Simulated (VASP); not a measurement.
The system is Nb.

```
Nb
1.0
     0.00000    2.11500    2.11500
     2.11500    0.00000    2.11500
     2.11500    2.11500    0.00000
Nb
1
Direct
  0.00000 0.00000 0.00000
```

This isn't the form of Nb at room conditions, which is bcc.

Base run:

* Program: VASP 6.6.1
* Functional: PBEsol
* Potentials or basis: VASP PAW PBE potentials, release 64 (Nb_sv)
* Cutoff: 500 eV
* k mesh: 16 × 16 × 16
* Occupations: fermi-dirac, width 0.05 eV
* Spin: no spin polarisation

Its results: band gap on the k mesh zero (an odd number of electrons rules out a gap without spin polarisation); pressure -7.2 GPa.

**Question.** The run is repeated on the same cell with these changes: functional from PBEsol to PBE-based screened hybrid with 25 % exact exchange; cutoff from 500 eV to 520 eV; k mesh from 16 × 16 × 16 to 6 × 6 × 6. What comes out?

**Answer.** Band gap on the k mesh zero (an odd number of electrons rules out a gap without spin polarisation); pressure -2.6 GPa.

Several settings changed at once.

Caveats: some runs use coarse meshes; the PAW data sets were made with another functional, which shifts forces and pressure a little; the cell stands under tension (at least some runs).

Of two timed runs behind this, the shorter took 8.9 s of wall time and the longer 14 min, on one MPI rank of Intel Xeon 6975P-C (Granite Rapids) or Intel Xeon Platinum 8259CL (Skylake/Cascade Lake). Of these: PBEsol single point, 8.9 s. Launch command: `mpirun -np 1 vasp_std > vasp.out`. The hosts were shared with other jobs, which can slow a run.
